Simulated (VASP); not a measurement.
Set up this calculation in VASP 6.6.1, as the native input.

```
Task                   : relaxation of cell and atoms
Functional             : PBE
Potentials or basis    : VASP PAW PBE potentials, release 64 (Be, H)
Cutoff                 : 600 eV
k mesh                 : 6 × 6 × 4
Occupations            : gaussian, width 0.1 eV
Spin                   : no spin polarisation
Dipole correction      : no
Further INCAR settings : ALGO = Normal; EDIFF = 1e-07; IBRION = 2; EDIFFG = -0.04; NSW = 90; ISIF = 3
```

The structure of Be3H2 lies in POSCAR:

```
Be3H2
1.0
    2.9041847000      0.0000000000      0.0000000000
   -1.4520923500      2.5150977300      0.0000000000
    0.0000000000      0.0000000000      4.5260022200
Be H
3 2
Direct
    0.2499999900      0.2499999900      0.0000000000
    0.7500000100      0.0000000000      0.0000000000
    0.0000000000      0.7500000100      0.0000000000
    0.3333333300      0.6666666700      0.2500000000
    0.6666666700      0.3333333300      0.7500000000
```

The cell was generated, and may not be a known phase.

One way to write it, as run:

INCAR

```
PREC = Accurate
ENCUT = 600
EDIFF = 1E-7
ISMEAR = 0
SIGMA = 0.1
LREAL = F
LASPH = T
NELM = 120
ALGO = Normal
ISIF = 3
LWAVE = F
LCHARG = F
GGA = PE
IBRION = 2
NSW = 90
EDIFFG = -0.04
GGA_COMPAT = F
NELMIN = 4
```

KPOINTS

```
Automatic mesh
0
Gamma
  6 6 4
```

Potentials or basis: VASP PAW PBE potentials, release 64 (Be, H).

Run with:

```bash
$ cat potpaw_PBE.64/Be/POTCAR potpaw_PBE.64/H/POTCAR > POTCAR
$ mpirun -np 1 vasp_std > vasp.out
```

It gave:

| Quantity | Value |
| --- | --- |
| Relaxed volume | 10.01 Å³/atom |
| Relaxed cell | a = 3.685 Å, b = 3.685 Å, c = 4.257 Å, α = 90.00°, β = 90.00°, γ = 120.00° |
| Space group after relaxing (to 0.1 Å) | P321 (No. 150) |
| Energy gained by relaxing | 3042.0 meV/atom |
| Ionic steps | 12 |
| Pressure after relaxing | 0.1 GPa |
| Largest force after relaxing | 0.029 eV/Å |
| Band gap on the k mesh | zero (bands 4 and 5 overlap by 1.36 eV) |

Caveat: the k points lie up to 0.37 Å⁻¹ apart in the final cell, too coarse for converged energies and pressures of a metal; the volume moved by over 15 % at a fixed basis, so the end points are rough.

Run time: 54 s on 1 thread of Intel(R) Xeon(R) Platinum 8259CL CPU @ 2.50GHz (Skylake/Cascade Lake), with other jobs on the host, peak memory 0.15 GiB.
